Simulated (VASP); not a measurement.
# ZrWSe3 (P4/mmm) in VASP: further runs

ZrWSe3 is run at these levels: PBE; tasks: single point, relaxation of cell and atoms.

Everything below comes from runs of VASP 6.6.1. Logs are shortened: lines on timing, memory, paths and dates and some standing lists are left out, and cuts for length are marked.

### Step 1. The cell of the first run

The structure is tetragonal, space group P4/mmm (No. 123). Conventional cell: a = 5.428 Å, b = 5.428 Å, c = 4.637 Å, α = 90.00°, β = 90.00°, γ = 90.00°. Within 3.6 Å of Zr (site symmetry 4/mmm) lie 4 Se at 2.71 Å. W (site symmetry 4/mmm) has 2 Se at 2.32 Å within 3.1 Å. Se (site symmetry mmm) has 2 Zr at 2.71 Å and 2 Se at 2.71 Å and 4 W at 3.57 Å within 3.6 Å. Within 3.1 Å of Se (site symmetry 4/mmm) lie 2 W at 2.32 Å and 4 Se at 2.71 Å.

The cell was generated, and may not be a known phase.

### Step 2. Single point, PBE

File INCAR:

```
  PREC = Accurate
  ENCUT = 500
  EDIFF = 1E-6
  ISMEAR = 0
  SIGMA = 0.15
  LREAL = False
  LASPH = True
  NELM = 120
  ALGO = Normal
  ISIF = 2
  LWAVE = False
  LCHARG = False
  GGA = PE
  NBANDS = 30
  GGA_COMPAT = False
```

File KPOINTS:

```
Automatic mesh
0
Gamma
  2 2 3
```

File POSCAR:

```
ZrWSe3
1.0
    5.4284684067      0.0000000000      0.0000000000
    0.0000000000      5.4284684067      0.0000000000
    0.0000000000      0.0000000000      4.6370194654
Zr W Se
1 1 3
Direct
    0.5000000000      0.5000000000      0.0000000000
    0.0000000000      0.0000000000      0.5000000000
    0.5000000000      0.0000000000      0.0000000000
    0.0000000000      0.5000000000      0.0000000000
    0.0000000000      0.0000000000      0.0000000000
```

Potentials or basis: VASP PAW PBE potentials, release 64 (Zr_sv, W_sv, Se).

Started as:

```
$ cat potpaw_PBE.64/Zr_sv/POTCAR potpaw_PBE.64/W_sv/POTCAR potpaw_PBE.64/Se/POTCAR > POTCAR
$ mpirun -np 1 vasp_std > vasp.out
```

OUTCAR:

```text
PREC = Accurate
   ENCUT = 500
   EDIFF = 1E-6
   ISMEAR = 0
   LREAL = False
   LASPH = True
   NELM = 120
   ISIF = 2
   GGA = PE

 ion  position               nearest neighbor table
   1  0.500  0.500  0.000-   3 2.71   4 2.71   3 2.71   4 2.71
   2  0.000  0.000  0.500-   5 2.32   5 2.32
   3  0.500  0.000  0.000-   1 2.71   5 2.71   1 2.71   5 2.71
   4  0.000  0.500  0.000-   1 2.71   5 2.71   5 2.71   1 2.71
   5  0.000  0.000  0.000-   2 2.32   2 2.32   4 2.71   3 2.71   4 2.71   3 2.71

  LATTYP: Found a simple tetragonal cell.
 ALAT       =     5.4284684067
 C/A-ratio  =     0.8542040071

  Lattice vectors:

 A1 = (   5.4284684067,   0.0000000000,   0.0000000000)
 A2 = (   0.0000000000,   5.4284684067,   0.0000000000)
 A3 = (   0.0000000000,   0.0000000000,   4.6370194654)

Analysis of symmetry for initial positions (statically):
=====================================================================
 Subroutine PRICEL returns:
 Original cell was already a primitive cell.

 Routine SETGRP: Setting up the symmetry group for a
 simple tetragonal supercell.

 Subroutine GETGRP returns: Found 16 space group operations
 (whereof 16 operations were pure point group operations)
 out of a pool of 16 trial point group operations.

The static configuration has the point symmetry D_4h.

Analysis of symmetry for dynamics (positions and initial velocities):
=====================================================================
 Subroutine PRICEL returns:
 Original cell was already a primitive cell.

 Routine SETGRP: Setting up the symmetry group for a
 simple tetragonal supercell.

 Subroutine GETGRP returns: Found 16 space group operations
 (whereof 16 operations were pure point group operations)
 out of a pool of 16 trial point group operations.

The dynamic configuration has the point symmetry D_4h.

 Subroutine INISYM returns: Found 16 space group operations
 (whereof 16 operations are pure point group operations),
 and found     1 'primitive' translations

----------------------------------------------------------------------------------------

                                     Primitive cell

  volume of cell :     136.6449

  direct lattice vectors                    reciprocal lattice vectors
     5.428468407  0.000000000  0.000000000     0.184214022  0.000000000  0.000000000
     0.000000000  5.428468407  0.000000000     0.000000000  0.184214022  0.000000000
     0.000000000  0.000000000  4.637019465     0.000000000  0.000000000  0.215655769

  length of vectors
     5.428468407  5.428468407  4.637019465     0.184214022  0.184214022  0.215655769

  position of ions in fractional coordinates (direct lattice)
     0.500000000  0.500000000  0.000000000
     0.000000000  0.000000000  0.500000000
     0.500000000  0.000000000  0.000000000
     0.000000000  0.500000000  0.000000000
     0.000000000  0.000000000  0.000000000

  ion indices of the primitive-cell ions
   primitive index   ion index
                 1           1
                 2           2
                 3           3
                 4           4
                 5           5

----------------------------------------------------------------------------------------

 KPOINTS: Automatic mesh

Automatic generation of k-mesh.
 Grid dimensions read from file:
 generate k-points for:    2    2    3

 Generating k-lattice:

  Cartesian coordinates                     Fractional coordinates (reciprocal lattice)
     0.092107011  0.000000000  0.000000000     0.500000000  0.000000000  0.000000000
     0.000000000  0.092107011  0.000000000     0.000000000  0.500000000  0.000000000
     0.000000000  0.000000000  0.071885256     0.000000000  0.000000000  0.333333333

  Length of vectors
     0.092107011  0.092107011  0.071885256

  Shift w.r.t. Gamma in fractional coordinates (k-lattice)
     0.000000000  0.000000000  0.000000000

 Subroutine IBZKPT returns following result:
 ===========================================

 Found      6 irreducible k-points:

 Following reciprocal coordinates:
            Coordinates               Weight
  0.000000  0.000000  0.000000      1.000000
  0.500000  0.000000  0.000000      2.000000
  0.500000  0.500000  0.000000      1.000000
  0.000000  0.000000  0.333333      2.000000
  0.500000  0.000000  0.333333      4.000000
  0.500000  0.500000  0.333333      2.000000
   k-points           NKPTS =      6   k-points in BZ     NKDIM =      6   number of bands    NBANDS=     30
   number of dos      NEDOS =    301   number of ions     NIONS =      5
   total plane-waves  NPLWV =  57600
   dimension x,y,z NGX =    40 NGY =   40 NGZ =   36
   dimension x,y,z NGXF=    80 NGYF=   80 NGZF=   72
   ions per type =               1   1   3
   NGX,Y,Z   is equivalent  to a cutoff of  12.25, 12.25, 12.91 a.u.
   NGXF,Y,Z  is equivalent  to a cutoff of  24.50, 24.50, 25.81 a.u.
 SYSTEM =  unknown system
   PREC   = accura    normal or accurate (medium, high low for compatibility)
   ISTART =      0    job   : 0-new  1-cont  2-samecut
   ICHARG =      2    charge: 1-file 2-atom 10-const
   ISPIN  =      1    spin polarized calculation?
   LNONCOLLINEAR =      F non collinear calculations
   LSORBIT =      F    spin-orbit coupling
   LASPH  =      T    aspherical Exc in radial PAW
   ENCUT  =  500.0 eV  36.75 Ry    6.06 a.u.   9.90  9.90  8.45*2*pi/ulx,y,z
   NELM   =    120;   NELMIN=  2; NELMDL= -5     # of ELM steps
   EDIFF  = 0.1E-05   stopping-criterion for ELM
   LREAL  =      F    real-space projection
   EDIFFG = 0.1E-04   stopping-criterion for IOM
   NSW    =      0    number of steps for IOM
   IBRION =     -1    ionic relax: 0-MD 1-quasi-New 2-CG
   NFREE  =      0    steps in history (QN), initial steepest desc. (CG)
   ISIF   =      2    stress and relaxation
   ISYM   =      2    0-nonsym 1-usesym 2-fastsym
   POTIM  = 0.5000    time-step for ionic-motion
   TEBEG  =    0.0;   TEEND  =   0.0 temperature during run
   PSTRESS=    0.0 pullay stress
   NELECT =      44.0000    total number of electrons
   NUPDOWN=      -1.0000    fix difference up-down
   EMIN   =  10.00;   EMAX   =-10.00  energy-range for DOS
   EFERMI =   0.00;   METHOD = LEGACY
   ISMEAR =     0;   SIGMA  =   0.15  broadening in eV -4-tet -1-fermi 0-gaus
   EFERMI_NEDOS =   21; number of points for ismear=-14 and -15
   IALGO  =     38    algorithm
   IMIX   =      4    mixing-type and parameters
     AMIX     =   0.40;   BMIX     =  1.00
     AMIX_MAG =   1.60;   BMIX_MAG =  1.00
  volume/ion in A,a.u.               =      27.33       184.43
  Fermi-wavevector in a.u.,A,eV,Ry     =   1.122090  2.120444 17.130919  1.259087
  Thomas-Fermi vector in A             =   2.258748
   LORBIT       =      0    0 simple, 1 ext, 2 COOP (PROOUT), +10 PAW based schemes
   GGA     = PE    functional components
   LHFCALC =     F    Hartree Fock is set to
   AEXX    =    0.0000 exact exchange contribution
   IVDW    =     0    specifies the selected vdW correction
   LEPSILON=     F    determine dielectric tensor
   LRPA    =     F    only Hartree local field effects (RPA)
 non-spin polarized calculation
 Gauss-broadening in eV      SIGMA  =   0.15
  energy-cutoff  :      500.00
  volume of cell :      136.64
 maximum number of plane-waves:      3492
 NGX is ok and might be reduce to    40

 number of electron      44.0000006 magnetization

 Free energy of the ion-electron system (eV)
  ---------------------------------------------------
  ext. energy  EPLUGINS =         0.00000000
  ---------------------------------------------------
  free energy    TOTEN  =       -27.27379215 eV

  energy without entropy =      -27.21351221  energy(sigma->0) =      -27.24365218

 E-fermi :   4.6556     XC(G=0):  -9.4375

 val. band max:        4.5796416506   @ k =   0.5000   0.0000   0.3333
 cond. band min:       4.6721918979   @ k =   0.5000   0.0000   0.0000
 fundamental gap:      0.0925502473
 Fermi energy:         4.6555889229

 k-point     1 :       0.0000    0.0000    0.0000
  band No.  band energies     occupation
      1     -69.7592      2.00000
      2     -45.6767      2.00000
      3     -34.0647      2.00000
      4     -33.9671      2.00000
      5     -33.9671      2.00000
      6     -23.7179      2.00000
[... 22 lines left out ...]
     29       6.6390      0.00000
     30       7.3184      0.00000

 k-point     2 :       0.5000    0.0000    0.0000
  band No.  band energies     occupation
      1     -69.7592      2.00000
      2     -45.6767      2.00000
      3     -34.0647      2.00000
      4     -33.9672      2.00000
      5     -33.9671      2.00000
      6     -23.7176      2.00000
[... 22 lines left out ...]
     29       6.4477      0.00000
     30       6.9286      0.00000

 k-point     3 :       0.5000    0.5000    0.0000
  band No.  band energies     occupation
      1     -69.7592      2.00000
      2     -45.6768      2.00000
      3     -34.0647      2.00000
      4     -33.9672      2.00000
      5     -33.9672      2.00000
      6     -23.7174      2.00000
[... 22 lines left out ...]
     29       6.5896      0.00000
     30       7.3224      0.00000

 k-point     4 :       0.0000    0.0000    0.3333
  band No.  band energies     occupation
      1     -69.7594      2.00000
      2     -45.6766      2.00000
      3     -34.0672      2.00000
      4     -33.9665      2.00000
      5     -33.9665      2.00000
      6     -23.7229      2.00000
[... 22 lines left out ...]
     29       7.2357      0.00000
     30       8.0260      0.00000

 k-point     5 :       0.5000    0.0000    0.3333
  band No.  band energies     occupation
      1     -69.7594      2.00000
      2     -45.6766      2.00000
      3     -34.0672      2.00000
      4     -33.9666      2.00000
      5     -33.9665      2.00000
      6     -23.7226      2.00000
[... 22 lines left out ...]
     29       6.4822      0.00000
     30       7.8374      0.00000

 k-point     6 :       0.5000    0.5000    0.3333
  band No.  band energies     occupation
      1     -69.7594      2.00000
      2     -45.6766      2.00000
      3     -34.0672      2.00000
      4     -33.9666      2.00000
      5     -33.9666      2.00000
      6     -23.7224      2.00000
[... 22 lines left out ...]
     29       7.0459      0.00000
     30       7.7096      0.00000

------------------------ aborting loop because EDIFF is reached ----------------------------------------

  FORCE on cell =-STRESS in cart. coord.  units (eV):
  Direction    XX          YY          ZZ          XY          YZ          ZX
  --------------------------------------------------------------------------------------
  -------------------------------------------------------------------------------------
  Total        0.0381474      0.0381474      0.1436559      0.0000000      0.0000000      0.0000000
  in kB        0.4472823      0.4472823      1.6843814      0.0000000      0.0000000      0.0000000
  external PRESSURE =       0.8596487 kB  Pullay stress =       0.0000000 kB

 VOLUME and BASIS-vectors are now :
 -----------------------------------------------------------------------------
  energy-cutoff  :      500.00
  volume of cell :      136.64
      direct lattice vectors                 reciprocal lattice vectors
     5.428468407  0.000000000  0.000000000     0.184214022  0.000000000  0.000000000
     0.000000000  5.428468407  0.000000000     0.000000000  0.184214022  0.000000000
     0.000000000  0.000000000  4.637019465     0.000000000  0.000000000  0.215655769

 POSITION                                       TOTAL-FORCE (eV/Angst)
 -----------------------------------------------------------------------------------
      2.71423      2.71423      0.00000         0.000000      0.000000      0.000000
      0.00000      0.00000      2.31851         0.000000      0.000000      0.000000
      2.71423      0.00000      0.00000         0.000000      0.000000      0.000000
      0.00000      2.71423      0.00000         0.000000      0.000000      0.000000
      0.00000      0.00000      0.00000         0.000000      0.000000      0.000000
 -----------------------------------------------------------------------------------
    total drift:                                0.000000      0.000000     -0.000000

  FREE ENERGIE OF THE ION-ELECTRON SYSTEM (eV)
  ---------------------------------------------------
  free  energy   TOTEN  =       -27.2737921526 eV

  energy  without entropy=      -27.2135122135  energy(sigma->0) =      -27.24365218
```

Run time: 15 s. Hardware: 1 thread of Intel Xeon 8481C, shared host; peak memory 0.24 GiB.

Results:

- Free energy: -27.2738 eV
- Pressure: 0.1 GPa
- Band gap on the k mesh: zero (bands 22 and 23 overlap by 0.41 eV)

Caveat: the k points lie up to 0.58 Å⁻¹ apart; spin-orbit coupling is left out, which moves the levels of the heavy elements.

### Step 3. Relaxation of cell and atoms, PBE

This run uses another cell than the first one, of 25.85 Å³/atom.

File INCAR:

```
ALGO = Normal
EDIFF = 1E-7
EDIFFG = -0.08
ENCUT = 500
GGA = PE
GGA_COMPAT = False
IBRION = 2
ISIF = 3
ISMEAR = 0
LASPH = True
LCHARG = False
LREAL = False
LWAVE = False
NELM = 120
NELMIN = 4
NSW = 36
PREC = Accurate
SIGMA = 0.15
```

File KPOINTS:

```
k-points
0
Gamma
  2 2 3
```

POSCAR: that of step 2 with these lines changed.

```diff
@@ -2,5 +2,5 @@
 1.0
-    5.4284684067      0.0000000000      0.0000000000
-    0.0000000000      5.4284684067      0.0000000000
-    0.0000000000      0.0000000000      4.6370194654
+    5.4377690600      0.0000000000      0.0000000000
+    0.0000000000      5.4377690600      0.0000000000
+    0.0000000000      0.0000000000      4.3712869900
 Zr W Se
```

Potentials or basis: VASP PAW PBE potentials, release 64 (Zr_sv, W_sv, Se).

Started as:

```
$ cat potpaw_PBE.64/Zr_sv/POTCAR potpaw_PBE.64/W_sv/POTCAR potpaw_PBE.64/Se/POTCAR > POTCAR
$ mpirun -np 1 vasp_std > vasp.out
```

Wall time 1.7 min (1 thread of Intel Xeon (Emerald Rapids), shared host); peak memory 0.23 GiB.

It converged, with:

```yaml
Free_energy: -27.2724 eV
Relaxed_volume: 27.41 Å³/atom
Relaxed_cell: a = 5.432 Å, b = 5.432 Å, c = 4.644 Å, α = 90.00°, β = 90.00°, γ = 90.00°
Space_group_after_relaxing_to_0.1_Å: P4/mmm (No. 123)
Energy_gained_by_relaxing: 91.9 meV/atom
Ionic_steps: 4
Pressure_after_relaxing: -0.1 GPa
Band_gap_on_the_k_mesh: zero (bands 22 and 23 overlap by 0.41 eV)
```

Stress tensor (GPa, compression positive):
```
-0.08  0.00  0.00
 0.00 -0.08  0.00
 0.00  0.00 -0.22
```

Step by step:
```
step  energy change (eV)  largest force (eV/Å)  pressure (GPa)  volume (Å³)
   1              0.0000                0.0000            6.64       129.26
   2              0.2005                0.0000           -4.24       149.19
   3             -0.4581                0.0000           -0.35       137.39
   4             -0.4594                0.0000           -0.13       137.03
```

Final structure:
```
Zr W Se
1.0
     5.43198    0.00000    0.00000
     0.00000    5.43198    0.00000
     0.00000    0.00000    4.64407
Zr W Se
1 1 3
Direct
  0.50000 0.50000 0.00000
  0.00000 0.00000 0.50000
  0.50000 0.00000 0.00000
  0.00000 0.50000 0.00000
  0.00000 0.00000 0.00000
```

Levels at points of the mesh, in eV from the Fermi level:
```tsv
k point	band 19	band 20	band 21	band 22	band 23	band 24	band 25	band 26
(0.00, 0.00, 0.00)	-1.23	-1.23	-1.12	-1.07	-0.25	0.44	0.53	0.55
(0.50, 0.00, 0.00)	-1.78	-1.12	-0.74	-0.63	0.02	0.19	0.36	0.60
(0.50, 0.50, 0.00)	-2.70	-2.59	-0.87	-0.10	-0.10	0.29	0.55	0.62
```

Caveat: the k points lie up to 0.58 Å⁻¹ apart in the final cell; spin-orbit coupling is left out, which moves the levels of the heavy elements.

The gap in the log of VASP goes by the Fermi energy; the results here count the filled bands.